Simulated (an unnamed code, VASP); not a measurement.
## One calculation of SiC16, two programs

File INCAR:

```
PREC = Accurate ; ENCUT = 520
EDIFF = 1E-6 ; ISMEAR = 0
SIGMA = 0.05 ; LREAL = Auto
LASPH = True ; NELM = 150
ALGO = Normal ; ISIF = 2
LWAVE = False ; LCHARG = True
ISPIN = 2 ; MAGMOM = 0 0 0 0 0 0 0 0 0 0 0 0 0 0 0 0 2
LORBIT = 11 ; LDIPOL = True
IDIPOL = 3 ; DIPOL = 0.5 0.5 0.308
GGA = PE ; IVDW = 12
LVHAR = True ; LVACPOTAV = True
NBANDS = 52 ; KPAR = 4
```

Contents of KPOINTS:

```
Automatic mesh
0
Gamma
  6 6 1
```

Contents of POSCAR:

```
SiC16
1.0
    4.9298676323      0.0000000000      0.0000000000
    0.0000000000      4.4224271195      0.0000000000
    0.0000000000      0.0000000000     22.6937497910
C Si
16 1
Direct
    0.2500000000      0.4155274488      0.1762599851
    0.7500000000      0.4155274488      0.1762599851
    0.0000000000      0.5195584910      0.2001803947
    0.5000000000      0.5195584910      0.2001803947
    0.0000000000      0.7272227621      0.2480852155
    0.5000000000      0.7272227621      0.2480852155
    0.2500000000      0.8312538043      0.2720056251
    0.7500000000      0.8312538043      0.2720056251
    0.2500000000      0.0442051686      0.3198734326
    0.7500000000      0.0442051686      0.3198734326
    0.0000000000      0.1500808487      0.3425973485
    0.5000000000      0.1500808487      0.3425973485
    0.0000000000      0.3779776253      0.3900566375
    0.5000000000      0.3779776253      0.3900566375
    0.2500000000      0.4764186278      0.4095290499
    0.7500000000      0.4764186278      0.4095290499
    0.4166666667      0.4764186278      0.5196915406
```

Input for the unnamed code:

```yaml
crystal:
  lattice:
    - [4.9298676323, 0.0, 0.0]
    - [0.0, 4.4224271195, 0.0]
    - [0.0, 0.0, 22.693749791]
  atoms:
    - { symbol: C, position: [0.25, 0.4155274488, 0.1762599851] }
    - { symbol: C, position: [0.75, 0.4155274488, 0.1762599851] }
    - { symbol: C, position: [0.0, 0.519558491, 0.2001803947] }
    - { symbol: C, position: [0.5, 0.519558491, 0.2001803947] }
    - { symbol: C, position: [0.0, 0.7272227621, 0.2480852155] }
    - { symbol: C, position: [0.5, 0.7272227621, 0.2480852155] }
    - { symbol: C, position: [0.25, 0.8312538043, 0.2720056251] }
    - { symbol: C, position: [0.75, 0.8312538043, 0.2720056251] }
    - { symbol: C, position: [0.25, 0.0442051686, 0.3198734326] }
    - { symbol: C, position: [0.75, 0.0442051686, 0.3198734326] }
    - { symbol: C, position: [0.0, 0.1500808487, 0.3425973485] }
    - { symbol: C, position: [0.5, 0.1500808487, 0.3425973485] }
    - { symbol: C, position: [0.0, 0.3779776253, 0.3900566375] }
    - { symbol: C, position: [0.5, 0.3779776253, 0.3900566375] }
    - { symbol: C, position: [0.25, 0.4764186278, 0.4095290499] }
    - { symbol: C, position: [0.75, 0.4764186278, 0.4095290499] }
    - { symbol: Si, position: [0.4166666667, 0.4764186278, 0.5196915406], spin: 2.0 }
basis:
  ecutwfc: 420
kpoints:
  mp_grid: { grid: [6, 6, 1] }
hamiltonian:
  xc: pbe
  pseudopotentials: { kind: paw, paw: { folder: soft_1 } }
  dispersion: d3bj
scf:
  occupations: { method: gaussian, width: 0.05 }
output:
  forces: true
  eigenvalues: true
  populations: true
magnetization:
  spin_polarized: true
efield:
  axis: 3
  dipole_correction: true
  ramp_width: 0.04
```

Alike in both runs: task single point; functional PBE; dispersion D3(BJ); k mesh 6 × 6 × 1; occupations gaussian, width 0.05 eV; collinear spin.

```csv
,VASP,unnamed code
version,VASP 6.6.1,unnamed code
potentials or method,"VASP PAW PBE potentials, release 64 (C, Si)","scalar-relativistic, plane waves, PAW"
plane-wave cutoff (eV),520,420
valence electrons in the cell,68,68
```

|  | VASP | unnamed code | unnamed code less VASP |
| --- | --- | --- | --- |
| gap on the k mesh at the Fermi level (eV) | none | none | - |
| rms of the force components (eV/Å) | 1.295 | 1.299 | +0.0034 |
| net moment per atom (μB) | 0.12 | 0.18 | +0.059 |
| size of the moment on the site where the two differ most (μB) | 0.64 | 0.44 | -0.203 |
| work function, face that differs most (eV) | 4.28 | 4.32 | +0.034 |

Site moments also hang on the region over which each program counts them. Atom by atom the forces differ by 0.013 eV/Å (rms over components). A gap of «none» marks a metal or a gap that the smearing closes. The unnamed code's warnings: vacuum below fermi.

Cost of the runs:

|  | unnamed code | VASP |
| --- | --- | --- |
| wall time | 54 s | not given |
| run on | 2 threads | 4 cores (one MPI rank each) |
| processor | AMD EPYC 9R45 (Zen 5) | virtual AMD Turin |
| launch command | `dft run input.yaml --threads 2 --pin off --max-ram 6144MiB --backend cpu --events-out ev --progress --plain --runs-dir out` | `mpirun -np 4 vasp_std > vasp.out` |

Each run was timed once on a host shared with other jobs, which can slow it. A time includes anything else that the run computed. The unnamed code was a development build.
